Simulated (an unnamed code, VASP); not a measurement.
**Two plane-wave programs on BN**

INCAR

```
SYSTEM = BN
PREC     = Accurate       ! precision mode
ENCUT    = 600            ! plane-wave cutoff, eV
EDIFF    = 1E-6           ! SCF threshold, eV
ISMEAR   = 0              ! smearing method
SIGMA    = 0.01           ! smearing width, eV
LREAL    = .False.        ! projectors in reciprocal space
LASPH    = .True.         ! aspherical terms in the spheres
NELM     = 120            ! most SCF steps
ALGO     = Normal         ! electronic algorithm
ISIF     = 2              ! what is computed and relaxed
LWAVE    = .False.        ! write WAVECAR
LCHARG   = .False.        ! write CHGCAR
GGA      = CA             ! functional
NBANDS   = 11             ! bands
GGA_COMPAT= .False.
```

File KPOINTS:

```
Automatic mesh
0
Gamma
  10 10 10
  0 0 0
```

File POSCAR:

```
BN
1.0
    0.0000000000      1.7720054280      1.7720054280
    1.7720054280      0.0000000000      1.7720054280
    1.7720054280      1.7720054280      0.0000000000
B N
1 1
Direct
    0.0000000000      0.0000000000      0.0000000000
    0.2500000000      0.2500000000      0.2500000000
```

Input for the unnamed code:

```yaml
crystal:
  lattice:
    - [0.0, 1.772005428, 1.772005428]
    - [1.772005428, 0.0, 1.772005428]
    - [1.772005428, 1.772005428, 0.0]
  atoms:
    - { symbol: B, position: [0.0, 0.0, 0.0] }
    - { symbol: "N", position: [0.25, 0.25, 0.25] }
basis:
  ecutwfc: 420
kpoints:
  mp_grid: { grid: [10, 10, 10] }
  band_path:
    path:
      - [0.0, 0.0, 0.0]
      - [0.0, 0.0, 0.0]
      - [0.0, 0.0, 0.0]
      - [0.0, 0.0, 0.0]
      - [0.0, 0.0, 0.0]
      - [0.0, 0.0, 0.0]
      - [0.0, 0.0, 0.0]
      - [0.0, 0.0, 0.0]
      - [0.0, 0.0, 0.0]
      - [0.0, 0.0, 0.0]
      - [0.0, 0.0, 0.0]
      - [0.0, 0.0, 0.0]
      - [0.0, 0.0, 0.0]
      - [0.0, 0.0, 0.0]
      - [0.0, 0.0, 0.0]
      - [0.0, 0.0, 0.0]
      - [0.0, 0.0, 0.0]
      - [0.0, 0.0, 0.0]
      - [0.0, 0.0, 0.0]
      - [0.0, 0.0, 0.0]
      - [0.0, 0.0, 0.0]
      - [0.0, 0.0, 0.0]
      - [0.0, 0.0, 0.0]
      - [0.0, 0.0, 0.0]
      - [0.0, 0.0, 0.0]
      - [0.0, 0.0, 0.0]
      - [0.3, 0.3, 0.0]
      - [0.3166666667, 0.3166666667, 0.0]
      - [0.3333333333, 0.3333333333, 0.0]
      - [0.35, 0.35, 0.0]
      - [0.3666666667, 0.3666666667, 0.0]
      - [0.3833333333, 0.3833333333, 0.0]
      - [0.4, 0.4, 0.0]
      - [0.4166666667, 0.4166666667, 0.0]
      - [0.4333333333, 0.4333333333, 0.0]
      - [0.45, 0.45, 0.0]
      - [0.4666666667, 0.4666666667, 0.0]
      - [0.4833333333, 0.4833333333, 0.0]
      - [0.5, 0.5, 0.0]
      - [0.5, 0.5, 0.5]
      - [0.5, 0.5, 0.5]
      - [0.5, 0.5, 0.5]
      - [0.5, 0.5, 0.5]
      - [0.5, 0.5, 0.5]
      - [0.5, 0.5, 0.5]
      - [0.5, 0.5, 0.5]
      - [0.5, 0.5, 0.5]
      - [0.5, 0.5, 0.5]
      - [0.5, 0.5, 0.5]
      - [0.5, 0.5, 0.5]
      - [0.5, 0.5, 0.5]
      - [0.5, 0.5, 0.5]
    npoints: 1
hamiltonian:
  xc: lda
  pseudopotentials: { kind: paw, paw: { folder: soft_1 } }
scf:
  occupations: { method: fixed }
  n_extra_bands: 5
output:
  eigenvalues: true
```

Alike in both runs: task single point; functional LDA; k mesh 10 × 10 × 10; no spin polarisation.

|  | VASP | unnamed code |
| --- | --- | --- |
| version | VASP 6.6.1 | unnamed code |
| potentials or method | VASP PAW LDA potentials, release 64 (B, N) | scalar-relativistic, plane waves, PAW |
| plane-wave cutoff (eV) | 600 | 420 |
| occupations | gaussian, width 0.01 eV | fixed |
| valence electrons in the cell | 8 | 8 |

```csv
,VASP,unnamed code,unnamed code less VASP
gap on the k mesh at the Fermi level (eV),4.41,4.42,+0.013
least direct gap on the mesh (eV),8.96,8.97,+0.007
```

The unnamed code warns that its potentials were made for another functional, while VASP's fit it. LDA's correlation is that of Perdew and Zunger in VASP and of Perdew and Wang (1992) in the unnamed code.

How long it took:

- unnamed code: 0.53 s of wall time on 4 threads of an Intel Xeon Platinum 8488C (Sapphire Rapids), started by `dft run input.yaml --threads 4 --pin off --max-ram 10240MiB --backend cpu --events-out ev --progress --plain --runs-dir out`.

Each time is that of a single run on a shared host, so it is rough. A time includes anything else that the run computed. The unnamed code was a development build.
